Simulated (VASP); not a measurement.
Write the native input for VASP 6.6.1 that does the following.

| Item | Value |
| --- | --- |
| Task | single point |
| Functional | PBE |
| Potentials or basis | VASP PAW PBE potentials, release 64 (Al, Si) |
| Cutoff | 500 eV |
| k mesh | 14 × 14 × 10 |
| Occupations | gaussian, width 0.1 eV |
| Spin | no spin polarisation |
| Dipole correction | no |
| Further INCAR settings | ALGO = Normal; EDIFF = 1e-06; NBANDS = 12 |

The structure of Al2Si lies in POSCAR:

```
Al2Si
1.0
    3.2569151016      0.0000000000      0.0000000000
    0.0000000000      3.2569151016      0.0000000000
    0.0000000000      0.0000000000      5.3605290324
Al Si
2 1
Direct
    0.5000000000      0.5000000000      0.2561645412
    0.5000000000      0.5000000000      0.7438354588
    0.0000000000      0.0000000000      0.0000000000
```

The cell was generated, and may not be a known phase.

The input as run:

INCAR

```
  PREC = Accurate
  ENCUT = 500
  EDIFF = 1E-6
  ISMEAR = 0
  SIGMA = 0.1
  LREAL = F
  LASPH = T
  NELM = 120
  ALGO = Normal
  ISIF = 2
  LWAVE = F
  LCHARG = T
  GGA = PE
  LELF = T
  LVHAR = T
  NBANDS = 12
  GGA_COMPAT = F
```

KPOINTS

```
regular mesh
0
Gamma
  14 14 10
```

Potentials or basis: VASP PAW PBE potentials, release 64 (Al, Si).

Run with:

```bash
$ cat potpaw_PBE.64/Al/POTCAR potpaw_PBE.64/Si/POTCAR > POTCAR
$ mpirun -np 1 vasp_std > vasp.out
```

It gave:

* Pressure: 0.0 GPa
* Band gap on the k mesh: zero (bands 5 and 6 overlap by 4.91 eV)

Run time: 68 s on 1 thread of Intel Xeon 8259CL (shared host), peak memory 0.25 GiB.
